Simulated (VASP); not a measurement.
Input of a VASP 6.6.1 run:

File INCAR:

```
PREC = Accurate ; ENCUT = 520
EDIFF = 1E-6 ; ISMEAR = -1
SIGMA = 0.08 ; LREAL = F
LASPH = T ; NELM = 100
ALGO = Normal ; ISIF = 2
LWAVE = F ; LCHARG = F
GGA = PE ; NBANDS = 13
```

Contents of KPOINTS:

```
Automatic mesh
0
Gamma
  14 14 14
```

Contents of POSCAR:

```
W
1.0
   -1.5803292184      1.5803292184      1.5922712528
    1.5803292184     -1.5803292184      1.5922712528
    1.6042132872      1.6042132872     -1.5922712528
W
1
Direct
    0.0000000000      0.0000000000      0.0000000000
```

Potentials or basis: VASP PAW PBE potentials, release 64 (W_sv).

Launch:

```sh
$ cat potpaw_PBE.64/W_sv/POTCAR > POTCAR
$ mpirun -np 1 vasp_std > vasp.out
```

(1) What does it give for the band gap on the k mesh?

(2) What does it give for the pressure?

Answers

(1) zero (band 7 reaches 16.04 eV, above the bottom of band 8 at 10.08 eV).

(2) 0.5 GPa.

Caveat: the cell differs from its parent crystal (xy shear strain of +1.5 %); spin-orbit coupling is left out, which moves the levels of the heavy elements.

The PBE single point behind this took 25 s of wall time on one MPI rank of Intel Xeon 6975P-C (Granite Rapids). The host was shared with other jobs.
